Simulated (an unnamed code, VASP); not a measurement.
Two plane-wave programs on GaN

File INCAR:

```
SYSTEM = GaN
ALGO = Normal
EDIFF = 1E-6
ENCUT = 520
GGA = PE
ISIF = 2
ISMEAR = 0
LASPH = .TRUE.
LCHARG = .FALSE.
LREAL = .FALSE.
LWAVE = .FALSE.
NBANDS = 16
NELM = 80
PREC = Accurate
SIGMA = 0.05
```

The input KPOINTS:

```
k-points
0
G
  10 10 10
  0 0 0
```

POSCAR

```
GaN
1.0
    0.0000000000      2.2535006075      2.2535006075
    2.2535006075      0.0000000000      2.2535006075
    2.2535006075      2.2535006075      0.0000000000
Ga N
1 1
Direct
    0.0000000000      0.0000000000     -0.0941344474
    0.7500000000      0.7500000000      0.7500000000
```

Input for the unnamed code:

```yaml
crystal:
  lattice:
    - [0.0, 2.2535006075, 2.2535006075]
    - [2.2535006075, 0.0, 2.2535006075]
    - [2.2535006075, 2.2535006075, 0.0]
  atoms:
    - { symbol: Ga, position: [0.0, 0.0, -0.0941344474] }
    - { symbol: "N", position: [0.75, 0.75, 0.75] }
basis:
  ecutwfc: 420
kpoints:
  mp_grid: { grid: [10, 10, 10] }
hamiltonian:
  xc: pbe
scf:
  occupations: { method: gaussian, width: 0.05 }
output:
  forces: true
  stress: true
  eigenvalues: true
```

Alike in both runs: task single point; functional PBE; k mesh 10 × 10 × 10; occupations gaussian, width 0.05 eV; no spin polarisation.

|  | VASP | unnamed code |
| --- | --- | --- |
| version | VASP 6.6.1 | unnamed code |
| potentials or method | VASP PAW PBE potentials, release 64 (Ga_d, N), cutoff 520 eV | scalar-relativistic, plane waves, PAW |
| valence electrons in the cell | 18 | 18 |

The unnamed code gave:

```
gap on the k mesh at the Fermi level (eV)                     : 1.43
least direct gap on the mesh (eV)                             : 1.43
pressure (GPa)                                                : 14.6
traceless stress, the component that is largest in VASP (GPa) : 15.89
rms of the force components (eV/Å)                            : 2.904
```

Q: Which values does VASP return?

A: gap on the k mesh at the Fermi level (eV): 1.43; least direct gap on the mesh (eV): 1.43; pressure (GPa): 14.3; traceless stress, the component that is largest in VASP (GPa): 15.41; rms of the force components (eV/Å): 2.840.

Atom by atom the forces differ by 0.065 eV/Å (rms over components).

Cost of the runs:

|  | unnamed code | VASP |
| --- | --- | --- |
| wall time | 7.3 s | not given |
| run on | 1 thread | 1 core |
| processor | Intel Xeon Platinum 8375C (Ice Lake) | Intel Xeon 8259CL |
| launch command | `dft run input.yaml --threads 1 --pin off --max-ram 2560MiB --backend cpu --events-out ev --progress --plain --runs-dir out` | `mpirun -np 1 vasp_std > vasp.out` |

Each run was timed once on a shared host, so it is rough. A run may also have computed things that aren't shown. The unnamed code was a development build.
